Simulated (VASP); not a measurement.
# NaH (Fm-3m) in VASP: further runs

NaH is run at these levels: PBE; tasks: single point.

All numbers are computed with VASP 6.6.1; they aren't measurements. Logs are shortened: lines on timing, memory, paths and dates and some standing lists are left out, and cuts for length are marked.

## 1. The cell of the first run

The structure is cubic, space group Fm-3m (No. 225). The conventional cell has a = 4.830 Å, b = 4.830 Å, c = 4.830 Å, α = 90.00°, β = 90.00°, γ = 90.00°. Na (site symmetry m-3m) has 6 H at 2.42 Å within 3.2 Å. H (site symmetry m-3m) has 6 Na at 2.42 Å within 3.2 Å.

## 2. Single point, PBE, non-collinear spin, zero start, spin-orbit coupling

File INCAR:

```
PREC = Accurate
ENCUT = 500
EDIFF = 1E-6
ISMEAR = 0
SIGMA = 0.02
LREAL = F
LASPH = T
NELM = 200
ALGO = Normal
ISIF = 2
LWAVE = F
LCHARG = F
MAGMOM = 0 0 0 0 0 0
LORBIT = 11
LSORBIT = T
GGA_COMPAT = F
LORBMOM = T
GGA = PE
NBANDS = 20
```

File KPOINTS:

```
Automatic mesh
0
Gamma
  8 8 8
```

File POSCAR:

```
NaH
1.0
    0.0000000000      2.4151018777      2.4151018777
    2.4151018777      0.0000000000      2.4151018777
    2.4151018777      2.4151018777      0.0000000000
Na H
1 1
Direct
    0.0000000000      0.0000000000      0.0000000000
    0.5000000000      0.5000000000      0.5000000000
```

Potentials or basis: VASP PAW PBE potentials, release 64 (Na_pv, H).

The run is started by

```console
$ cat potpaw_PBE.64/Na_pv/POTCAR potpaw_PBE.64/H/POTCAR > POTCAR
$ mpirun -np 1 vasp_ncl > vasp.out
```

OUTCAR:

```text
PREC = Accurate
   ENCUT = 500
   EDIFF = 1E-6
   ISMEAR = 0
   LREAL = F
   LASPH = T
   NELM = 200
   ISIF = 2
   LORBIT = 11
   LSORBIT = T
   GGA = PE

 ion  position               nearest neighbor table
   1  0.000  0.000  0.000-
   2  0.500  0.500  0.500-

  LATTYP: Found a face centered cubic cell.
 ALAT       =     4.8302037554

  Lattice vectors:

 A1 = (   0.0000000000,   2.4151018777,   2.4151018777)
 A2 = (   2.4151018777,   0.0000000000,   2.4151018777)
 A3 = (   2.4151018777,   2.4151018777,   0.0000000000)

Analysis of symmetry for initial positions (statically):
=====================================================================
 Subroutine PRICEL returns:
 Original cell was already a primitive cell.

 Routine SETGRP: Setting up the symmetry group for a
 face centered cubic supercell.

 Subroutine GETGRP returns: Found 48 space group operations
 (whereof 48 operations were pure point group operations)
 out of a pool of 48 trial point group operations.

The static configuration has the point symmetry O_h .

Analysis of symmetry for dynamics (positions and initial velocities):
=====================================================================
 Subroutine PRICEL returns:
 Original cell was already a primitive cell.

 Routine SETGRP: Setting up the symmetry group for a
 face centered cubic supercell.

 Subroutine GETGRP returns: Found 48 space group operations
 (whereof 48 operations were pure point group operations)
 out of a pool of 48 trial point group operations.

The dynamic configuration has the point symmetry O_h .

Analysis of structural, dynamic, and magnetic symmetry:
=====================================================================
 Subroutine PRICEL returns:
 Original cell was already a primitive cell.

 Routine SETGRP: Setting up the symmetry group for a
 face centered cubic supercell.

 Subroutine GETGRP returns: Found 48 space group operations
 (whereof 48 operations were pure point group operations)
 out of a pool of 48 trial point group operations.

The overall configuration has the point symmetry O_h .

 Subroutine INISYM returns: Found 48 space group operations
 (whereof 48 operations are pure point group operations),
 and found     1 'primitive' translations

----------------------------------------------------------------------------------------

                                     Primitive cell

  volume of cell :      28.1732

  direct lattice vectors                    reciprocal lattice vectors
     0.000000000  2.415101878  2.415101878    -0.207030604  0.207030604  0.207030604
     2.415101878  0.000000000  2.415101878     0.207030604 -0.207030604  0.207030604
     2.415101878  2.415101878  0.000000000     0.207030604  0.207030604 -0.207030604

  length of vectors
     3.415469830  3.415469830  3.415469830     0.358587525  0.358587525  0.358587525

  position of ions in fractional coordinates (direct lattice)
     0.000000000  0.000000000  0.000000000
     0.500000000  0.500000000  0.500000000

  ion indices of the primitive-cell ions
   primitive index   ion index
                 1           1
                 2           2

----------------------------------------------------------------------------------------

 KPOINTS: Automatic mesh

Automatic generation of k-mesh.
 Grid dimensions read from file:
 generate k-points for:    8    8    8

 Generating k-lattice:

  Cartesian coordinates                     Fractional coordinates (reciprocal lattice)
    -0.025878825  0.025878825  0.025878825     0.125000000  0.000000000  0.000000000
     0.025878825 -0.025878825  0.025878825     0.000000000  0.125000000  0.000000000
     0.025878825  0.025878825 -0.025878825     0.000000000  0.000000000  0.125000000

  Length of vectors
[... 91 lines left out ...]
   NGX = 13   NGY = 13   NGZ = 13

 number of electron       8.0000000 magnetization       0.0000000      0.0000000      0.0000000

 number of electron       7.9999998 magnetization      -0.0000000     -0.0000000     -0.0000000

 number of electron       7.9999998 magnetization       0.0000000      0.0000000     -0.0000000

 number of electron       7.9999998 magnetization      -0.0000000     -0.0000000      0.0000000

 Free energy of the ion-electron system (eV)
  ---------------------------------------------------
  ext. energy  EPLUGINS =         0.00000000
  ---------------------------------------------------
  free energy    TOTEN  =        -5.08777323 eV

  energy without entropy =       -5.08777323  energy(sigma->0) =       -5.08777323

 E-fermi :  -0.9974     XC(G=0):  -7.7761

 val. band max:       -1.1093002214   @ k =  -0.2500   0.5000   0.2500
 cond. band min:       2.6519798613   @ k =   0.5000   0.0000   0.0000
 fundamental gap:      3.7612800827
 Fermi energy:        -0.9973995087

 k-point     1 :       0.0000    0.0000    0.0000
  band No.  band energies     occupation
      1     -23.3293      1.00000
      2     -23.3293      1.00000
      3     -23.1504      1.00000
      4     -23.1504      1.00000
      5     -23.1504      1.00000
      6     -23.1504      1.00000
[... 541 lines left out ...]
     19      18.2742      0.00000
     20      18.2742      0.00000

 [... further k-points ...]

------------------------ aborting loop because EDIFF is reached ----------------------------------------

  FORCE on cell =-STRESS in cart. coord.  units (eV):
  Direction    XX          YY          ZZ          XY          YZ          ZX
  --------------------------------------------------------------------------------------
  -------------------------------------------------------------------------------------
  Total       -0.0136578     -0.0136578     -0.0136578      0.0000000     -0.0000000     -0.0000000
  in kB       -0.7767044     -0.7767044     -0.7767044      0.0000000     -0.0000000     -0.0000000
  external PRESSURE =      -0.7767044 kB  Pullay stress =       0.0000000 kB

 VOLUME and BASIS-vectors are now :
 -----------------------------------------------------------------------------
  energy-cutoff  :      500.00
  volume of cell :       28.17
      direct lattice vectors                 reciprocal lattice vectors
     0.000000000  2.415101878  2.415101878    -0.207030604  0.207030604  0.207030604
     2.415101878  0.000000000  2.415101878     0.207030604 -0.207030604  0.207030604
     2.415101878  2.415101878  0.000000000     0.207030604  0.207030604 -0.207030604

 POSITION                                       TOTAL-FORCE (eV/Angst)
 -----------------------------------------------------------------------------------
      0.00000      0.00000      0.00000        -0.000000     -0.000000      0.000000
      2.41510      2.41510      2.41510         0.000000      0.000000     -0.000000
 -----------------------------------------------------------------------------------
    total drift:                               -0.000000      0.000000      0.000000

  FREE ENERGIE OF THE ION-ELECTRON SYSTEM (eV)
  ---------------------------------------------------
  free  energy   TOTEN  =        -5.0877732287 eV

  energy  without entropy=       -5.0877732287  energy(sigma->0) =       -5.08777323

 orbital moment (x)

 # of ion     p       tot
 --------------------------------
  1         0.000   0.000
  2        -0.000  -0.000
 --------------------------------
           -0.000  -0.000

 orbital moment (y)

 # of ion     p       tot
 --------------------------------
  1         0.000   0.000
  2         0.000   0.000
 --------------------------------
            0.000   0.000

 orbital moment (z)

 # of ion     p       tot
 --------------------------------
  1         0.000   0.000
  2         0.000   0.000
 --------------------------------
            0.000   0.000

 Spin-Orbit-Coupling matrix elements

 Ion:    1  E_soc:     -0.0007271
 l=   1
     0.0000000    -0.0001212    -0.0001212
    -0.0001212     0.0000000    -0.0001212
    -0.0001212    -0.0001212     0.0000000
 l=   2
     0.0000000     0.0000000     0.0000000     0.0000000     0.0000000
     0.0000000     0.0000000     0.0000000     0.0000000     0.0000000
     0.0000000     0.0000000     0.0000000     0.0000000     0.0000000
     0.0000000     0.0000000     0.0000000     0.0000000     0.0000000
     0.0000000     0.0000000     0.0000000     0.0000000     0.0000000
 l=   3
     0.0000000     0.0000000     0.0000000     0.0000000     0.0000000     0.0000000     0.0000000
     0.0000000     0.0000000     0.0000000     0.0000000     0.0000000     0.0000000     0.0000000
     0.0000000     0.0000000     0.0000000     0.0000000     0.0000000     0.0000000     0.0000000
     0.0000000     0.0000000     0.0000000     0.0000000     0.0000000     0.0000000     0.0000000
     0.0000000     0.0000000     0.0000000     0.0000000     0.0000000     0.0000000     0.0000000
     0.0000000     0.0000000     0.0000000     0.0000000     0.0000000     0.0000000     0.0000000
     0.0000000     0.0000000     0.0000000     0.0000000     0.0000000     0.0000000     0.0000000

 Ion:    2  E_soc:      0.0000000
 l=   1
     0.0000000     0.0000000     0.0000000
     0.0000000     0.0000000     0.0000000
     0.0000000     0.0000000     0.0000000
 l=   2
     0.0000000     0.0000000     0.0000000     0.0000000     0.0000000
     0.0000000     0.0000000     0.0000000     0.0000000     0.0000000
     0.0000000     0.0000000     0.0000000     0.0000000     0.0000000
     0.0000000     0.0000000     0.0000000     0.0000000     0.0000000
     0.0000000     0.0000000     0.0000000     0.0000000     0.0000000
 l=   3
     0.0000000     0.0000000     0.0000000     0.0000000     0.0000000     0.0000000     0.0000000
     0.0000000     0.0000000     0.0000000     0.0000000     0.0000000     0.0000000     0.0000000
     0.0000000     0.0000000     0.0000000     0.0000000     0.0000000     0.0000000     0.0000000
     0.0000000     0.0000000     0.0000000     0.0000000     0.0000000     0.0000000     0.0000000
     0.0000000     0.0000000     0.0000000     0.0000000     0.0000000     0.0000000     0.0000000
     0.0000000     0.0000000     0.0000000     0.0000000     0.0000000     0.0000000     0.0000000
     0.0000000     0.0000000     0.0000000     0.0000000     0.0000000     0.0000000     0.0000000

 total charge

# of ion       s       p       d       tot
------------------------------------------
    1        0.061   5.987   0.000   6.048
    2        0.515   0.001   0.000   0.516
--------------------------------------------------
tot          0.576   5.988   0.000   6.564

 magnetization (x)

# of ion       s       p       d       tot
------------------------------------------
    1       -0.000   0.000   0.000  -0.000
    2       -0.000   0.000   0.000  -0.000
--------------------------------------------------
tot         -0.000   0.000   0.000  -0.000

 magnetization (y)

# of ion       s       p       d       tot
------------------------------------------
    1       -0.000  -0.000   0.000  -0.000
    2       -0.000   0.000   0.000  -0.000
--------------------------------------------------
tot         -0.000  -0.000   0.000  -0.000

 magnetization (z)

# of ion       s       p       d       tot
------------------------------------------
    1       -0.000   0.000   0.000   0.000
    2       -0.000   0.000   0.000  -0.000
--------------------------------------------------
tot         -0.000   0.000   0.000  -0.000
```

Wall time 28 s (1 thread of AMD EPYC 7R13 (Zen 3), shared host); peak memory 0.2 GiB.

What came out:

* Free energy: -5.0878 eV
* Pressure: -0.1 GPa
* Net moment: 0.00 μB per cell
* Valence electrons inside the program's atomic spheres: Na 6.05; H 0.52

Moments on the atoms (μB; x, y, z):
```
Na  0.00 0.00 0.00
H   0.00 0.00 0.00
```

## 3. Single point, PBE

This run uses another cell than the first one, of 12.82 Å³/atom.

File INCAR:

```
PREC = Accurate ; ENCUT = 500
EDIFF = 1E-6 ; ISMEAR = 0
SIGMA = 0.02 ; LREAL = False
LASPH = True ; NELM = 120
ALGO = Normal ; ISIF = 2
LWAVE = False ; LCHARG = False
GGA = PE ; NBANDS = 11
ISYM = 0 ; GGA_COMPAT = False
```

File KPOINTS:

```
Automatic mesh
0
Gamma
  8 8 8
  0.5 0.5 0.5
```

File POSCAR:

```
NaH
1.0
    0.0000000000      2.3403595665      2.3403595665
    2.3403595665      0.0000000000      2.3403595665
    2.3403595665      2.3403595665      0.0000000000
Na H
1 1
Direct
    0.0000000000      0.0000000000      0.0000000000
    0.5000000000      0.5000000000      0.5000000000
```

Potentials or basis: VASP PAW PBE potentials, release 64 (Na_pv, H).

The run is started by

```console
$ cat potpaw_PBE.64/Na_pv/POTCAR potpaw_PBE.64/H/POTCAR > POTCAR
$ mpirun -np 1 vasp_std > vasp.out
```

It took 2.2 min on 1 thread of AMD EPYC 7R13 (Zen 3), shared host; peak memory 0.31 GiB.

Results (log left out):

- Free energy: -5.0671 eV
- Pressure: 2.6 GPa
- Band gap on the k mesh: 4.09 eV (least direct gap 4.92 eV)

Levels at points of the mesh, in eV from the valence-band top:
| k point | band 1 | band 2 | band 3 | band 4 | band 5 | band 6 | band 7 | band 8 | band 9 |
| --- | --- | --- | --- | --- | --- | --- | --- | --- | --- |
| (0.06, 0.06, 0.06) | -21.89 | -21.89 | -21.89 | -3.77 | 11.09 | 15.08 | 16.08 | 16.08 | 17.84 |

Caveat: a shifted mesh leaves out Γ, where band edges can lie. A k mesh can miss the band edges.
